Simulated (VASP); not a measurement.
# HfO2 (l.b) (Fm-3m) in VASP: single point with LDA

Aim: the single point of HfO2 (l.b) with LDA.

Everything below comes from runs of VASP 6.6.1. Logs are shortened: lines on timing, memory, paths and dates and some standing lists are left out, and cuts for length are marked.

**1. The cell of the first run**

It takes space group Fm-3m (No. 225, cubic). Conventional cell: a = 5.002 Å, b = 5.002 Å, c = 5.002 Å, α = 90.00°, β = 90.00°, γ = 90.00°. Within 2.9 Å of Hf (site symmetry m-3m) lie 8 O at 2.17 Å. O (site symmetry -43m) has 4 Hf at 2.17 Å and 6 O at 2.50 Å within 2.9 Å.

**2. Single point, LDA**

Input file INCAR:

```
PREC = Accurate
ENCUT = 600
EDIFF = 1E-6
ISMEAR = 0
SIGMA = 0.02
LREAL = F
LASPH = T
NELM = 120
ALGO = Normal
ISIF = 2
LWAVE = F
LCHARG = F
NBANDS = 18
GGA_COMPAT = F
```

Input file KPOINTS:

```
regular mesh
0
Gamma
  8 8 8
```

Input file POSCAR:

```
HfO2
1.0
    0.0000000000      2.5008846597      2.5008846597
    2.5008846597      0.0000000000      2.5008846597
    2.5008846597      2.5008846597      0.0000000000
Hf O
1 2
Direct
    0.0000000000      0.0000000000      0.0000000000
    0.2500000000      0.2500000000      0.2500000000
    0.7500000000      0.7500000000      0.7500000000
```

Potentials or basis: VASP PAW LDA potentials, release 64 (Hf_pv, O).

Command:

```
> cat potpaw_LDA.64/Hf_pv/POTCAR potpaw_LDA.64/O/POTCAR > POTCAR
> mpirun -np 1 vasp_std > vasp.out
```

OUTCAR:

```text
PREC = Accurate
   ENCUT = 600
   EDIFF = 1E-6
   ISMEAR = 0
   LREAL = F
   LASPH = T
   NELM = 120
   ISIF = 2

 ion  position               nearest neighbor table
   1  0.000  0.000  0.000-   3 2.17   3 2.17   3 2.17   2 2.17   2 2.17   2 2.17   3 2.17   2 2.17

   2  0.250  0.250  0.250-   1 2.17   1 2.17   1 2.17   1 2.17
   3  0.750  0.750  0.750-   1 2.17   1 2.17   1 2.17   1 2.17

  LATTYP: Found a face centered cubic cell.
 ALAT       =     5.0017693194

  Lattice vectors:

 A1 = (   0.0000000000,   2.5008846597,   2.5008846597)
 A2 = (   2.5008846597,   0.0000000000,   2.5008846597)
 A3 = (   2.5008846597,   2.5008846597,   0.0000000000)

Analysis of symmetry for initial positions (statically):
=====================================================================
 Subroutine PRICEL returns:
 Original cell was already a primitive cell.

 Routine SETGRP: Setting up the symmetry group for a
 face centered cubic supercell.

 Subroutine GETGRP returns: Found 48 space group operations
 (whereof 48 operations were pure point group operations)
 out of a pool of 48 trial point group operations.

The static configuration has the point symmetry O_h .

Analysis of symmetry for dynamics (positions and initial velocities):
=====================================================================
 Subroutine PRICEL returns:
 Original cell was already a primitive cell.

 Routine SETGRP: Setting up the symmetry group for a
 face centered cubic supercell.

 Subroutine GETGRP returns: Found 48 space group operations
 (whereof 48 operations were pure point group operations)
 out of a pool of 48 trial point group operations.

The dynamic configuration has the point symmetry O_h .

 Subroutine INISYM returns: Found 48 space group operations
 (whereof 48 operations are pure point group operations),
 and found     1 'primitive' translations

----------------------------------------------------------------------------------------

                                     Primitive cell

  volume of cell :      31.2832

  direct lattice vectors                    reciprocal lattice vectors
     0.000000000  2.500884660  2.500884660    -0.199929252  0.199929252  0.199929252
     2.500884660  0.000000000  2.500884660     0.199929252 -0.199929252  0.199929252
     2.500884660  2.500884660  0.000000000     0.199929252  0.199929252 -0.199929252

  length of vectors
     3.536785004  3.536785004  3.536785004     0.346287623  0.346287623  0.346287623

  position of ions in fractional coordinates (direct lattice)
     0.000000000  0.000000000  0.000000000
     0.250000000  0.250000000  0.250000000
     0.750000000  0.750000000  0.750000000

  ion indices of the primitive-cell ions
   primitive index   ion index
                 1           1
                 2           2
                 3           3

----------------------------------------------------------------------------------------

 KPOINTS: regular mesh

Automatic generation of k-mesh.
 Grid dimensions read from file:
 generate k-points for:    8    8    8

 Generating k-lattice:

  Cartesian coordinates                     Fractional coordinates (reciprocal lattice)
    -0.024991157  0.024991157  0.024991157     0.125000000  0.000000000  0.000000000
     0.024991157 -0.024991157  0.024991157     0.000000000  0.125000000  0.000000000
     0.024991157  0.024991157 -0.024991157     0.000000000  0.000000000  0.125000000

  Length of vectors
     0.043285953  0.043285953  0.043285953

  Shift w.r.t. Gamma in fractional coordinates (k-lattice)
     0.000000000  0.000000000  0.000000000

 Subroutine IBZKPT returns following result:
 ===========================================

 Found     29 irreducible k-points:

 Following reciprocal coordinates:
            Coordinates               Weight
  0.000000  0.000000  0.000000      1.000000
  0.125000  0.000000  0.000000      8.000000
  0.250000  0.000000  0.000000      8.000000
  0.375000  0.000000  0.000000      8.000000
  0.500000  0.000000  0.000000      4.000000
  0.125000  0.125000  0.000000      6.000000
[... 16 lines left out ...]
  0.500000  0.250000  0.125000     48.000000
 -0.375000  0.250000  0.125000     24.000000
 [... further k-points ...]
   k-points           NKPTS =     29   k-points in BZ     NKDIM =     29   number of bands    NBANDS=     18
   number of dos      NEDOS =    301   number of ions     NIONS =      3
   total plane-waves  NPLWV =  21952
   dimension x,y,z NGX =    28 NGY =   28 NGZ =   28
   dimension x,y,z NGXF=    56 NGYF=   56 NGZF=   56
   ions per type =               1   2
   NGX,Y,Z   is equivalent  to a cutoff of  13.16, 13.16, 13.16 a.u.
   NGXF,Y,Z  is equivalent  to a cutoff of  26.32, 26.32, 26.32 a.u.
 SYSTEM =  unknown system
   PREC   = accura    normal or accurate (medium, high low for compatibility)
   ISTART =      0    job   : 0-new  1-cont  2-samecut
   ICHARG =      2    charge: 1-file 2-atom 10-const
   ISPIN  =      1    spin polarized calculation?
   LNONCOLLINEAR =      F non collinear calculations
   LSORBIT =      F    spin-orbit coupling
   LASPH  =      T    aspherical Exc in radial PAW
   ENCUT  =  600.0 eV  44.10 Ry    6.64 a.u.   7.06  7.06  7.06*2*pi/ulx,y,z
   NELM   =    120;   NELMIN=  2; NELMDL= -5     # of ELM steps
   EDIFF  = 0.1E-05   stopping-criterion for ELM
   LREAL  =      F    real-space projection
   EDIFFG = 0.1E-04   stopping-criterion for IOM
   NSW    =      0    number of steps for IOM
   IBRION =     -1    ionic relax: 0-MD 1-quasi-New 2-CG
   NFREE  =      0    steps in history (QN), initial steepest desc. (CG)
   ISIF   =      2    stress and relaxation
   ISYM   =      2    0-nonsym 1-usesym 2-fastsym
   POTIM  = 0.5000    time-step for ionic-motion
   TEBEG  =    0.0;   TEEND  =   0.0 temperature during run
   PSTRESS=    0.0 pullay stress
   NELECT =      22.0000    total number of electrons
   NUPDOWN=      -1.0000    fix difference up-down
   EMIN   =  10.00;   EMAX   =-10.00  energy-range for DOS
   EFERMI =   0.00;   METHOD = LEGACY
   ISMEAR =     0;   SIGMA  =   0.02  broadening in eV -4-tet -1-fermi 0-gaus
   EFERMI_NEDOS =   21; number of points for ismear=-14 and -15
   IALGO  =     38    algorithm
   IMIX   =      4    mixing-type and parameters
     AMIX     =   0.40;   BMIX     =  1.00
     AMIX_MAG =   1.60;   BMIX_MAG =  1.00
  volume/ion in A,a.u.               =      10.43        70.37
  Fermi-wavevector in a.u.,A,eV,Ry     =   1.455835  2.751129 28.836931  2.119455
  Thomas-Fermi vector in A             =   2.572823
   LORBIT       =      0    0 simple, 1 ext, 2 COOP (PROOUT), +10 PAW based schemes
   GGA     = CA    functional components
   LHFCALC =     F    Hartree Fock is set to
   AEXX    =    0.0000 exact exchange contribution
   IVDW    =     0    specifies the selected vdW correction
   LEPSILON=     F    determine dielectric tensor
   LRPA    =     F    only Hartree local field effects (RPA)
 non-spin polarized calculation
 Gauss-broadening in eV      SIGMA  =   0.02
  energy-cutoff  :      600.00
  volume of cell :       31.28
 maximum number of plane-waves:      1056
   NGX = 15   NGY = 15   NGZ = 15

 number of electron      22.0000000 magnetization

 Free energy of the ion-electron system (eV)
  ---------------------------------------------------
  ext. energy  EPLUGINS =         0.00000000
  ---------------------------------------------------
  free energy    TOTEN  =       -33.07377636 eV

  energy without entropy =      -33.07377636  energy(sigma->0) =      -33.07377636

 E-fermi :   4.5950     XC(G=0): -12.5262

 val. band max:        4.4136080505   @ k =   0.5000   0.5000   0.0000
 cond. band min:       8.1159596541   @ k =   0.5000   0.5000   0.0000
 fundamental gap:      3.7023516036
 Fermi energy:         4.5950287697

 k-point     1 :       0.0000    0.0000    0.0000
  band No.  band energies     occupation
      1     -24.8993      2.00000
      2     -24.8993      2.00000
      3     -24.8993      2.00000
      4     -14.3195      2.00000
      5     -10.9473      2.00000
      6      -1.2501      2.00000
[... 10 lines left out ...]
     17      15.2999      0.00000
     18      17.2680      0.00000

 k-point     2 :       0.1250    0.0000    0.0000
  band No.  band energies     occupation
      1     -24.9848      2.00000
      2     -24.9085      2.00000
      3     -24.9085      2.00000
      4     -14.0810      2.00000
      5     -11.1460      2.00000
      6      -1.0897      2.00000
[... 10 lines left out ...]
     17      15.0019      0.00000
     18      17.2501      0.00000

 k-point     3 :       0.2500    0.0000    0.0000
  band No.  band energies     occupation
      1     -25.1813      2.00000
      2     -24.9305      2.00000
      3     -24.9305      2.00000
      4     -13.5252      2.00000
      5     -11.5287      2.00000
      6      -0.6980      2.00000
[... 10 lines left out ...]
     17      14.4813      0.00000
     18      17.1677      0.00000

 k-point     4 :       0.3750    0.0000    0.0000
  band No.  band energies     occupation
      1     -25.3656      2.00000
      2     -24.9523      2.00000
      3     -24.9523      2.00000
      4     -13.0819      2.00000
      5     -11.6998      2.00000
      6      -0.3192      2.00000
[... 375 lines left out ...]
      4     -13.0362      2.00000
      5     -11.8229      2.00000
      6      -0.6758      2.00000
[... 10 lines left out ...]
     17      14.5587      0.00000
     18      17.2334      0.00000

 k-point    23 :       0.5000    0.2500    0.1250
  band No.  band energies     occupation
      1     -25.3303      2.00000
      2     -25.0895      2.00000
      3     -24.9838      2.00000
      4     -12.6221      2.00000
      5     -11.9576      2.00000
      6      -0.6888      2.00000
[... 10 lines left out ...]
     17      15.3470      0.00000
     18      17.2227      0.00000

 k-point    24 :      -0.3750    0.2500    0.1250
  band No.  band energies     occupation
      1     -25.3654      2.00000
      2     -25.1171      2.00000
      3     -24.9962      2.00000
      4     -12.5544      2.00000
      5     -11.8875      2.00000
      6      -0.6922      2.00000
[... 10 lines left out ...]
     17      15.4352      0.00000
     18      17.2191      0.00000

 [... further k-points ...]
[... 5 lines left out ...]
  --------------------------------------------------------------------------------------
  -------------------------------------------------------------------------------------
  Total       -0.7103048     -0.7103048     -0.7103048      0.0000000      0.0000000     -0.0000000
  in kB      -36.3784615    -36.3784615    -36.3784615      0.0000000      0.0000000     -0.0000000
  external PRESSURE =     -36.3784615 kB  Pullay stress =       0.0000000 kB

 VOLUME and BASIS-vectors are now :
 -----------------------------------------------------------------------------
  energy-cutoff  :      600.00
  volume of cell :       31.28
      direct lattice vectors                 reciprocal lattice vectors
     0.000000000  2.500884660  2.500884660    -0.199929252  0.199929252  0.199929252
     2.500884660  0.000000000  2.500884660     0.199929252 -0.199929252  0.199929252
     2.500884660  2.500884660  0.000000000     0.199929252  0.199929252 -0.199929252

 POSITION                                       TOTAL-FORCE (eV/Angst)
 -----------------------------------------------------------------------------------
      0.00000      0.00000      0.00000         0.000000      0.000000      0.000000
      1.25044      1.25044      1.25044         0.000000      0.000000      0.000000
      3.75133      3.75133      3.75133        -0.000000     -0.000000     -0.000000
 -----------------------------------------------------------------------------------
    total drift:                                0.000000      0.000000      0.000000

  FREE ENERGIE OF THE ION-ELECTRON SYSTEM (eV)
  ---------------------------------------------------
  free  energy   TOTEN  =       -33.0737763648 eV

  energy  without entropy=      -33.0737763648  energy(sigma->0) =      -33.07377636
```

It took 13 s on 1 thread of Intel Xeon Platinum 8488C (Sapphire Rapids), shared host; peak memory 0.15 GiB.

Results:

```
Free energy            : -33.0738 eV
Pressure               : -3.6 GPa
Band gap on the k mesh : 3.70 eV, direct
```

Caveat: spin-orbit coupling is left out, which moves the levels of the heavy elements.
